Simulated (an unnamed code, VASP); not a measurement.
**Two plane-wave programs on C**

INCAR

```
  PREC = Accurate
  ENCUT = 600
  EDIFF = 1E-7
  ISMEAR = 0
  SIGMA = 0.2
  LREAL = False
  LASPH = True
  NELM = 80
  ALGO = Normal
  ISIF = 3
  LWAVE = False
  LCHARG = False
  GGA = PE
  IBRION = 2
  NSW = 80
  EDIFFG = -0.025
```

The input KPOINTS:

```
regular mesh
0
Gamma
  10 10 10
```

Contents of POSCAR:

```
C
1.0
   -2.3185543053     -0.0415652202      0.0174780716
   -1.1952202789     -1.1996913165      2.0972609379
   -1.1120898384      3.5019971420      2.0892217788
C
4
Direct
    0.2513362966      0.2463585270      0.4148312854
    0.1271085738      0.6900151723      0.8836605020
    0.7859203190      0.2723946366      0.0656997667
    0.8356348106      0.7912316641      0.6358084459
```

Input for the unnamed code:

```yaml
crystal:
  lattice:
    - [-2.3185543053, -0.0415652202, 0.0174780716]
    - [-1.1952202789, -1.1996913165, 2.0972609379]
    - [-1.1120898384, 3.501997142, 2.0892217788]
  atoms:
    - { symbol: C, position: [0.2513362966, 0.246358527, 0.4148312854] }
    - { symbol: C, position: [0.1271085738, 0.6900151723, 0.883660502] }
    - { symbol: C, position: [0.785920319, 0.2723946366, 0.0656997667] }
    - { symbol: C, position: [0.8356348106, 0.7912316641, 0.6358084459] }
basis:
  ecutwfc: 420
kpoints:
  mp_grid: { grid: [10, 10, 10] }
hamiltonian:
  xc: pbe
scf:
  occupations: { method: gaussian, width: 0.2 }
  lower_state_search: "off"
output:
  forces: true
  stress: true
  eigenvalues: true
relax:
  adjacent_minimum: "off"
  f_tol: 0.025
  max_steps: 60
  cell: { stress_tol: 0.25 }
```

Change from the starting cell: cell x2, atoms moved at random (sigma 0.15 Å) and cell strained at random (1.5 %), then relaxed without symmetry.

Alike in both runs: task relaxation of cell and atoms; functional PBE; k mesh 10 × 10 × 10; occupations gaussian, width 0.2 eV; no spin polarisation.

```csv
,VASP,unnamed code
version,VASP 6.6.1,unnamed code
potentials or method,"VASP PAW PBE potentials, release 64 (C)","scalar-relativistic, plane waves, PAW"
plane-wave cutoff (eV),600,420
valence electrons in the cell,16,16
```

```csv
,VASP,unnamed code,unnamed code less VASP
"gap on the k mesh at the Fermi level, each at its own relaxed structure (eV)",0.32,4.17,+3.852
relaxed volume (Å³/atom),7.91,5.69,-2.217
relaxed length of the cell vector where the two differ most in proportion (Å),6.147,4.374,-1.7732
```

Noted on VASP's run: the volume moved by over 15 %.

Time and hardware:

|  | unnamed code | VASP |
| --- | --- | --- |
| wall time | 193 s | not given |
| run on | 1 thread | 1 core |
| processor | Arm Neoverse V2 | Intel Xeon 8259CL |
| launch command | `dft run input.yaml --threads 1 --pin off --max-ram 2560MiB --backend cpu --events-out ev --progress --plain --runs-dir out` | `mpirun -np 1 vasp_std > vasp.out` |

Each time is that of a single run on a shared host, so it is rough. The unnamed code's time covers its whole relaxation, of 11 steps. The unnamed code was a development build.
